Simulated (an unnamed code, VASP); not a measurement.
H in VASP and in the unnamed code

```
CELL_PARAMETERS angstrom
5.29960 0.00000 0.00000
-2.64980 4.58959 0.00000
0.00000 0.00000 4.06660
ATOMIC_POSITIONS crystal
H 0.33333 0.66667 0.25000
H 0.66667 0.33333 0.75000
```

Alike in both runs: task single point; functional PBE; k mesh 6 × 6 × 6; occupations gaussian, width 0.05 eV; collinear spin.

|  | VASP | unnamed code |
| --- | --- | --- |
| version | VASP 6.6.1 | unnamed code |
| potentials or method | VASP PAW PBE potentials, release 64 (H) | scalar-relativistic, plane waves, PAW |
| plane-wave cutoff (eV) | 520 | 520 |
| valence electrons in the cell | 2 | 2 |

```csv
,VASP,unnamed code,unnamed code less VASP
gap on the k mesh at the Fermi level (eV),6.70,6.70,+0.001
least direct gap on the mesh (eV),7.27,7.27,+0.001
pressure (GPa),0.1,0.1,+0.03
net moment per atom (μB),1.00,1.00,0.000
size of the moment on the site where the two differ most (μB),0.38,0.94,+0.562
```

Site moments also hang on the region over which each program counts them. The unnamed code's warnings: nearly empty spin channel levels not settled, published levels not confirmed.

How long it took:

- unnamed code: 14 s of wall time on 1 thread of an Arm Neoverse V1, started by `dft run input.yaml --threads 1 --pin off --max-ram 2048MiB --backend cpu --events-out ev --progress --plain --runs-dir out`.

Each run was timed once on a shared host, so it is rough. A time includes anything else that the run computed. The unnamed code was a development build.
